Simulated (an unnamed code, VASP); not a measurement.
# Two plane-wave programs on ZrSn3O8

File POSCAR:

```
ZrSn3O8
1.0
    3.5160841204      0.0000000000      0.0000000000
    0.0000000000      7.2359358107      0.0000000000
    0.0000000000      0.0000000000      5.3949402792
Zr Sn O
1 3 8
Direct
    0.5000000000      0.0000000000      0.5032473224
    0.0000000000      0.7511811372      0.0059805870
    0.5000000000      0.5000000000      0.4890558508
    0.0000000000      0.2488188628      0.0059805870
    0.5000000000      0.7475027508      0.3193830618
    0.0000000000      0.0000000000      0.1855729066
    0.0000000000      0.0000000000      0.6833097450
    0.5000000000      0.7570818901      0.8206092659
    0.5000000000      0.2524972492      0.3193830618
    0.0000000000      0.5000000000      0.1729769125
    0.0000000000      0.5000000000      0.6738914330
    0.5000000000      0.2429181099      0.8206092659
```

INCAR.step1

```
SYSTEM = ZrSn3O8
  PREC = Accurate
  ENCUT = 520
  EDIFF = 1E-5
  ISMEAR = 0
  SIGMA = 0.01
  LREAL = .False.
  LASPH = .True.
  NELM = 60
  ALGO = Normal
  ISIF = 2
  LWAVE = .True.
  LCHARG = .False.
  GGA = PE
  NBANDS = 63
  KPAR = 8
```

Contents of INCAR.step2:

```
SYSTEM = ZrSn3O8
  PREC = Accurate
  ENCUT = 520
  EDIFF = 1E-7
  ISMEAR = 0
  SIGMA = 0.01
  LREAL = .False.
  LASPH = .True.
  NELM = 60
  ALGO = Normal
  ISIF = 2
  LWAVE = .False.
  LCHARG = .False.
  GGA = PE
  LHFCALC = .True.
  AEXX = 0.25
  PRECFOCK = Fast
  ISTART = 1
  NBANDS = 63
  KPAR = 8
```

Contents of KPOINTS:

```
regular mesh
0
Gamma
  4 2 4
  0 0 0
```

Input for the unnamed code:

```yaml
crystal:
  lattice:
    - [3.5160841204, 0.0, 0.0]
    - [0.0, 7.2359358107, 0.0]
    - [0.0, 0.0, 5.3949402792]
  atoms:
    - { symbol: Zr, position: [0.5, 0.0, 0.5032473224] }
    - { symbol: Sn, position: [0.0, 0.7511811372, 0.005980587] }
    - { symbol: O, position: [0.5, 0.7475027508, 0.3193830618] }
    - { symbol: O, position: [0.0, 0.0, 0.1855729066] }
    - { symbol: O, position: [0.0, 0.0, 0.683309745] }
    - { symbol: O, position: [0.5, 0.7570818901, 0.8206092659] }
    - { symbol: Sn, position: [0.5, 0.5, 0.4890558508] }
    - { symbol: Sn, position: [0.0, 0.2488188628, 0.005980587] }
    - { symbol: O, position: [0.5, 0.2524972492, 0.3193830618] }
    - { symbol: O, position: [0.0, 0.5, 0.1729769125] }
    - { symbol: O, position: [0.0, 0.5, 0.673891433] }
    - { symbol: O, position: [0.5, 0.2429181099, 0.8206092659] }
kpoints:
  mp_grid: { grid: [4, 2, 4] }
  band_path:
    path:
      - [0.0, 0.0, 0.0]
      - [0.5, 0.0, 0.0]
      - [0.5, 0.5, 0.0]
      - [0.0, 0.5, 0.0]
      - [0.0, 0.0, 0.5]
      - [0.5, 0.0, 0.5]
      - [0.5, 0.5, 0.5]
      - [0.0, 0.5, 0.5]
    npoints: 1
hamiltonian:
  xc: pbe0
scf:
  occupations: { method: fixed }
  n_extra_bands: 7
output:
  forces: true
  stress: true
  eigenvalues: true
```

Alike in both runs: task single point; functional PBE0; k mesh 4 × 2 × 4; no spin polarisation.

```csv
,VASP,unnamed code
version,VASP 6.6.1,unnamed code
potentials or method,"VASP PAW PBE potentials, release 64 (Zr_sv, Sn_d, O)","plane waves, PAW"
plane-wave cutoff (eV),520,420
occupations,"gaussian, width 0.01 eV",fixed
valence electrons in the cell,102,102
```

```csv
,VASP,unnamed code,unnamed code less VASP
gap on the k mesh at the Fermi level (eV),4.01,4.00,-0.010
pressure (GPa),-1.7,-2.3,-0.57
rms of the force components (eV/Å),0.043,0.063,+0.0198
```

The unnamed code's warnings: stress exchange threshold loose, stress scf threshold loose.

The k mesh is coarse, so the values compare programs but aren't converged.

Run times:

- unnamed code: 79 s of wall time on 1 NVIDIA H100 GPU, with 2 threads of an AMD EPYC 7R13 (Zen 3).

Each time is that of a single run on a host shared with other jobs, which can slow it. A time includes anything else that the run computed. The unnamed code was a development build.
